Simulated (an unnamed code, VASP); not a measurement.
# One calculation of Ti, two programs

```xyz
1
Lattice="-1.6410 1.7025 1.6410 1.6410 -1.7025 1.6410 1.6410 1.7025 -1.6410" Properties=species:S:1:pos:R:3 pbc="T T T"
Ti    0.0000    0.0000    0.0000
```

Change from the starting cell: strain +0.0375 x Voigt [0, 1, 0, 0, 0, 0], atoms carried along.

Alike in both runs: task single point; functional r2SCAN; k mesh 20 × 20 × 20; occupations gaussian, width 0.15 eV; no spin polarisation.

|  | VASP | unnamed code |
| --- | --- | --- |
| version | VASP 6.6.1 | unnamed code |
| potentials or method | VASP PAW PBE potentials, release 64 (Ti_sv) | scalar-relativistic, plane waves, PAW |
| plane-wave cutoff (eV) | 520 | 500 |
| valence electrons in the cell | 12 | 12 |

|  | VASP | unnamed code | unnamed code less VASP |
| --- | --- | --- | --- |
| gap on the k mesh at the Fermi level (eV) | none | none | - |
| pressure (GPa) | -6.1 | -6.3 | -0.22 |
| traceless stress, the component that is largest in VASP (GPa) | 0.96 | 0.94 | -0.012 |

VASP's potentials were made for PBE, not for r2SCAN. A gap of «none» marks a metal or a gap that the smearing closes.

How long it took:

- unnamed code: 11 s of wall time on 1 thread of an AMD EPYC 7R43 (Zen 3), started by `dft run input.yaml --threads 1 --pin off --max-ram 2560MiB --backend cpu --events-out ev --progress --plain --runs-dir out`.

Each time is that of a single run on a host shared with other jobs, which can slow it. A run may also have computed things that aren't shown. The unnamed code was a development build.
